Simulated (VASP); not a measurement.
# InGaP2 (R3m) in VASP: notebook

The runs below take InGaP2 through single point, with PBEsol.

All numbers are computed with VASP 6.6.1; they aren't measurements. Logs are shortened: lines on timing, memory, paths and dates and some standing lists are left out, and cuts for length are marked.

### 1 The cell of the first run

The structure is trigonal, space group R3m (No. 160). The conventional cell has a = 4.257 Å, b = 4.257 Å, c = 20.898 Å, α = 90.00°, β = 90.00°, γ = 120.00°. Within 3.5 Å of In (site symmetry 3m) lie 4 P at 2.65 to 2.71 Å. Within 3.3 Å of Ga (site symmetry 3m) lie 4 P at 2.49 to 2.58 Å. Within 3.3 Å of P (site symmetry 3m) lie 1 Ga at 2.49 Å and 3 In at 2.65 Å. P (site symmetry 3m) has 3 Ga at 2.58 Å and 1 In at 2.71 Å within 3.4 Å.

### 2 Single point, PBEsol (strain +0.050 along x and y, +0.050 along z)

Input file INCAR:

```
SYSTEM = InGaP2
PREC = Accurate
ENCUT = 500
EDIFF = 1E-6
ISMEAR = 0
SIGMA = 0.05
LREAL = .False.
LASPH = .True.
NELM = 120
ALGO = Normal
ISIF = 2
LWAVE = .False.
LCHARG = .False.
GGA = PS
NBANDS = 26
GGA_COMPAT = .False.
```

Input file KPOINTS:

```
regular mesh
0
Gamma
  12 12 12
  0 0 0
```

Input file POSCAR:

```
InGaP2
1.0
    2.1287403534      1.2290288160      6.9660599112
   -2.1287403534      1.2290288160      6.9660599112
    0.0000000000     -2.4580576321      6.9660599112
In Ga P
1 1 2
Direct
    0.5002470000      0.5002470000      0.5002470000
    0.0002190000      0.0002190000      0.0002190000
    0.1195750000      0.1195750000      0.1195750000
    0.6299580000      0.6299580000      0.6299580000
```

Potentials or basis: VASP PAW PBE potentials, release 64 (In_d, Ga_d, P).

Run with:

```bash
$ cat potpaw_PBE.64/In_d/POTCAR potpaw_PBE.64/Ga_d/POTCAR potpaw_PBE.64/P/POTCAR > POTCAR
$ mpirun -np 1 vasp_std > vasp.out
```

OUTCAR:

```text
SYSTEM = InGaP2
   PREC = Accurate
   ENCUT = 500
   EDIFF = 1E-6
   ISMEAR = 0
   LREAL = .False.
   LASPH = .True.
   NELM = 120
   ISIF = 2
   GGA = PS

 ion  position               nearest neighbor table
   1  0.500  0.500  0.500-   3 2.65   3 2.65   3 2.65   4 2.71
   2  0.000  0.000  0.000-   3 2.49   4 2.58   4 2.58   4 2.58
   3  0.120  0.120  0.120-   2 2.49   1 2.65   1 2.65   1 2.65
   4  0.630  0.630  0.630-   2 2.58   2 2.58   2 2.58   1 2.71

  LATTYP: Found a trigonal (rhomboedric) cell.
 ALAT       =     7.3870182083
 COS(alpha) =     0.8339124639

  Lattice vectors:

 A1 = (   2.1287403534,   1.2290288160,   6.9660599112)
 A2 = (  -2.1287403534,   1.2290288160,   6.9660599112)
 A3 = (   0.0000000000,  -2.4580576321,   6.9660599112)

Analysis of symmetry for initial positions (statically):
=====================================================================
 Subroutine PRICEL returns:
 Original cell was already a primitive cell.

 Routine SETGRP: Setting up the symmetry group for a
 trigonal (rhombohedral) supercell.

 Subroutine GETGRP returns: Found  6 space group operations
 (whereof  6 operations were pure point group operations)
 out of a pool of 12 trial point group operations.

The static configuration has the point symmetry C_3v.

Analysis of symmetry for dynamics (positions and initial velocities):
=====================================================================
 Subroutine PRICEL returns:
 Original cell was already a primitive cell.

 Routine SETGRP: Setting up the symmetry group for a
 trigonal (rhombohedral) supercell.

 Subroutine GETGRP returns: Found  6 space group operations
 (whereof  6 operations were pure point group operations)
 out of a pool of 12 trial point group operations.

The dynamic configuration has the point symmetry C_3v.

 Subroutine INISYM returns: Found  6 space group operations
 (whereof  6 operations are pure point group operations),
 and found     1 'primitive' translations

----------------------------------------------------------------------------------------

                                     Primitive cell

  volume of cell :     109.3511

  direct lattice vectors                    reciprocal lattice vectors
     2.128740353  1.229028816  6.966059911     0.234880689  0.135608429  0.047851057
[... 89 lines left out ...]
   NELM   =    120;   NELMIN=  2; NELMDL= -5     # of ELM steps
   EDIFF  = 0.1E-05   stopping-criterion for ELM
   LREAL  =      F    real-space projection
   EDIFFG = 0.1E-04   stopping-criterion for IOM
   NSW    =      0    number of steps for IOM
   IBRION =     -1    ionic relax: 0-MD 1-quasi-New 2-CG
   NFREE  =      0    steps in history (QN), initial steepest desc. (CG)
   ISIF   =      2    stress and relaxation
   ISYM   =      2    0-nonsym 1-usesym 2-fastsym
   POTIM  = 0.5000    time-step for ionic-motion
   TEBEG  =    0.0;   TEEND  =   0.0 temperature during run
   PSTRESS=    0.0 pullay stress
   NELECT =      36.0000    total number of electrons
   NUPDOWN=      -1.0000    fix difference up-down
   EMIN   =  10.00;   EMAX   =-10.00  energy-range for DOS
   EFERMI =   0.00;   METHOD = LEGACY
   ISMEAR =     0;   SIGMA  =   0.05  broadening in eV -4-tet -1-fermi 0-gaus
   EFERMI_NEDOS =   21; number of points for ismear=-14 and -15
   IALGO  =     38    algorithm
   IMIX   =      4    mixing-type and parameters
     AMIX     =   0.40;   BMIX     =  1.00
     AMIX_MAG =   1.60;   BMIX_MAG =  1.00
  volume/ion in A,a.u.               =      27.34       184.48
  Fermi-wavevector in a.u.,A,eV,Ry     =   1.130406  2.136158 17.385777  1.277819
  Thomas-Fermi vector in A             =   2.267103
   LORBIT       =      0    0 simple, 1 ext, 2 COOP (PROOUT), +10 PAW based schemes
   GGA     = PS    functional components
   LHFCALC =     F    Hartree Fock is set to
   AEXX    =    0.0000 exact exchange contribution
   IVDW    =     0    specifies the selected vdW correction
   LEPSILON=     F    determine dielectric tensor
   LRPA    =     F    only Hartree local field effects (RPA)
 non-spin polarized calculation
 Gauss-broadening in eV      SIGMA  =   0.05
  energy-cutoff  :      500.00
  volume of cell :      109.35
 maximum number of plane-waves:      2815
 NGX is ok and might be reduce to    54
   NGX = 27   NGY = 27   NGZ = 27

 number of electron      35.9999997 magnetization

 Free energy of the ion-electron system (eV)
  ---------------------------------------------------
  ext. energy  EPLUGINS =         0.00000000
  ---------------------------------------------------
  free energy    TOTEN  =       -18.32534853 eV

  energy without entropy =      -18.32528176  energy(sigma->0) =      -18.32531515

 E-fermi :   3.1840     XC(G=0):  -8.9264

 val. band max:        3.1580879253   @ k =   0.0000   0.0000   0.0000
 cond. band min:       3.3192092463   @ k =   0.0833   0.0833   0.0833
 fundamental gap:      0.1611213211
 Fermi energy:         3.1839614152

 k-point     1 :       0.0000    0.0000    0.0000
  band No.  band energies     occupation
      1     -11.3481      2.00000
      2     -11.3157      2.00000
      3     -11.3157      2.00000
      4     -11.2784      2.00000
      5     -11.2784      2.00000
      6     -10.7708      2.00000
[... 685 lines left out ...]
     25       9.8479      0.00000
     26      10.5690      0.00000

 [... further k-points ...]

------------------------ aborting loop because EDIFF is reached ----------------------------------------

  FORCE on cell =-STRESS in cart. coord.  units (eV):
  Direction    XX          YY          ZZ          XY          YZ          ZX
  --------------------------------------------------------------------------------------
  -------------------------------------------------------------------------------------
  Total       -6.0259591     -6.0259591     -6.1774556     -0.0000000      0.0000000      0.0000000
  in kB      -88.2904125    -88.2904124    -90.5100907     -0.0000000      0.0000000      0.0000000
  external PRESSURE =     -89.0303052 kB  Pullay stress =       0.0000000 kB

 VOLUME and BASIS-vectors are now :
 -----------------------------------------------------------------------------
  energy-cutoff  :      500.00
  volume of cell :      109.35
      direct lattice vectors                 reciprocal lattice vectors
     2.128740353  1.229028816  6.966059911     0.234880689  0.135608429  0.047851057
    -2.128740353  1.229028816  6.966059911    -0.234880689  0.135608429  0.047851057
     0.000000000 -2.458057632  6.966059911     0.000000000 -0.271216858  0.047851057

 POSITION                                       TOTAL-FORCE (eV/Angst)
 -----------------------------------------------------------------------------------
      0.00000     -0.00000     10.45425         0.000000      0.000000     -0.140352
      0.00000     -0.00000      0.00458         0.000000     -0.000000      0.176245
      0.00000     -0.00000      2.49890         0.000000     -0.000000      0.102821
      0.00000     -0.00000     13.16498         0.000000      0.000000     -0.138714
 -----------------------------------------------------------------------------------
    total drift:                               -0.000000      0.000000      0.000464

  FREE ENERGIE OF THE ION-ELECTRON SYSTEM (eV)
  ---------------------------------------------------
  free  energy   TOTEN  =       -18.3253485263 eV

  energy  without entropy=      -18.3252817646  energy(sigma->0) =      -18.32531515
```

It took 28 min on 1 thread of Oxide Virtual Turin-like, shared host; peak memory 0.73 GiB.

What came out:

| Property | Result |
| --- | --- |
| Free energy | -18.3253 eV |
| Pressure | -8.9 GPa |
| Largest force | 0.176 eV/Å |
| Band gap on the k mesh | zero (filled and empty bands touch) |

Forces in eV/Å, atoms in the order of the input:
```
In   0.000  0.000 -0.140
Ga   0.000  0.000  0.176
P    0.000  0.000  0.103
P    0.000  0.000 -0.139
```

Caveat: the cell differs from its parent crystal (strain +0.050 along x and y, +0.050 along z); the cell stands under tension; semilocal functionals underestimate gaps, and a narrow one can read as zero; the PAW data sets were made with another functional, which shifts forces and pressure a little; spin-orbit coupling is left out, which moves the levels of the heavy elements.

### 3 Single point, PBEsol (strain -0.050 along x and y, -0.050 along z)

Input file INCAR:

```
PREC     = Accurate       # precision mode
ENCUT    = 500            # plane-wave cutoff, eV
EDIFF    = 1E-6           # SCF threshold, eV
ISMEAR   = 0              # smearing method
SIGMA    = 0.05           # smearing width, eV
LREAL    = F              # projectors in reciprocal space
LASPH    = T              # aspherical terms in the spheres
NELM     = 120            # most SCF steps
ALGO     = Normal         # electronic algorithm
ISIF     = 2              # what is computed and relaxed
LWAVE    = F              # write WAVECAR
LCHARG   = F              # write CHGCAR
GGA      = PS             # functional
NBANDS   = 26             # bands
GGA_COMPAT= F
```

Input file KPOINTS:

```
regular mesh
0
Gamma
  12 12 12
```

Input file POSCAR:

```
InGaP2
1.0
    1.9260031768      1.1119784526      6.3026256340
   -1.9260031768      1.1119784526      6.3026256340
    0.0000000000     -2.2239569052      6.3026256340
In Ga P
1 1 2
Direct
    0.5002470000      0.5002470000      0.5002470000
    0.0002190000      0.0002190000      0.0002190000
    0.1195750000      0.1195750000      0.1195750000
    0.6299580000      0.6299580000      0.6299580000
```

Potentials or basis: VASP PAW PBE potentials, release 64 (In_d, Ga_d, P).

Run with:

```bash
$ cat potpaw_PBE.64/In_d/POTCAR potpaw_PBE.64/Ga_d/POTCAR potpaw_PBE.64/P/POTCAR > POTCAR
$ mpirun -np 1 vasp_std > vasp.out
```

It took 20 min on 1 thread of Oxide Virtual Turin-like, shared host; peak memory 0.59 GiB.

Results (log left out):

```
Free energy            : -18.6223 eV
Pressure               : 11.1 GPa
Largest force          : 0.333 eV/Å
Band gap on the k mesh : 1.15 eV (least direct gap 1.26 eV)
```

Forces on the atoms (eV/Å):
```
In   0.000  0.000  0.333
Ga   0.000  0.000 -0.256
P    0.000  0.000 -0.171
P    0.000  0.000  0.094
```

Stress tensor (GPa, compression positive):
```
10.96  0.00  0.00
 0.00 10.96  0.00
 0.00  0.00 11.41
```

Levels at points of the mesh, in eV from the valence-band top:
```tsv
k point	band 15	band 16	band 17	band 18	band 19	band 20	band 21	band 22
(0.00, 0.00, 0.00)	-1.45	-0.19	0.00	0.00	1.26	2.08	3.68	3.68
(0.50, 0.00, 0.00)	-3.68	-3.51	-2.62	-2.02	1.78	2.73	4.65	4.76
(0.50, 0.50, 0.00)	-3.10	-3.06	-1.35	-1.25	1.15	1.53	1.93	4.53
(0.50, 0.50, 0.50)	-1.19	-1.19	-0.49	-0.49	1.51	2.66	4.22	4.22
```

Caveat: the cell differs from its parent crystal (strain -0.050 along x and y, -0.050 along z); the cell stands under pressure; the PAW data sets were made with another functional, which shifts forces and pressure a little; spin-orbit coupling is left out, which moves the levels of the heavy elements. A k mesh can miss the band edges.

The gap in the log of VASP goes by the Fermi energy; the results here count the filled bands.